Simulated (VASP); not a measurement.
**Pb: single point with LDA**

Pb:

```
Pb
1.0
     1.86332   -3.22557    0.00000
     1.86332    3.22557    0.00000
     0.00000    0.00000   10.26356
Pb
4
Cartesian
  1.8633 2.6882 7.6978
  1.8633 -0.5374 2.5658
  1.8633 -2.6882 2.5658
  1.8633 0.5374 7.6978
```

```yaml
Program: VASP 6.6.1
Task: single point
Functional: LDA
Potentials_or_basis: VASP PAW LDA potentials, release 64 (Pb_d)
Cutoff: 520 eV
k_mesh: 6 × 6 × 2
Occupations: gaussian, width 0.1 eV
Spin: no spin polarisation
```

| Property | Result |
| --- | --- |
| Pressure | 106.3 GPa |
| Largest force | 0.024 eV/Å |
| Band gap on the k mesh | zero (bands 28 and 29 overlap by 1.46 eV) |

Forces in eV/Å, atoms in the order of the input:
```
Pb   0.000 -0.024  0.000
Pb   0.000 -0.024  0.000
Pb   0.000  0.024  0.000
Pb   0.000  0.024  0.000
```

Stress tensor (GPa, compression positive):
```
159.99   0.00   0.00
  0.00 159.96   0.00
  0.00   0.00  -1.19
```

Levels at points of the mesh, in eV from the Fermi level:
```tsv
k point	band 25	band 26	band 27	band 28	band 29	band 30	band 31	band 32
(0.00, 0.00, 0.00)	0.71	0.84	0.88	0.90	0.92	2.46	2.50	4.35
(0.50, 0.00, 0.00)	-3.65	-3.65	-2.20	-2.20	0.62	0.62	2.05	2.05
(0.50, 0.50, 0.00)	-3.68	-3.63	-2.56	-1.65	-0.09	1.14	2.00	2.08
(0.00, 0.00, 0.50)	0.88	0.88	0.89	0.89	2.08	2.08	2.48	2.48
(0.50, 0.00, 0.50)	-3.65	-3.65	-2.15	-2.15	0.38	0.38	2.07	2.07
(0.50, 0.50, 0.50)	-3.66	-3.66	-2.15	-2.15	0.38	0.38	2.09	2.09
```

Run time: 65 s on 1 thread of Intel(R) Xeon(R) 6975P-C (Granite Rapids), on a shared host, peak memory 0.23 GiB.

Caveat: the stress differs along the axes, from -1 to 160 GPa; spin-orbit coupling is left out, which moves the levels of the heavy elements.
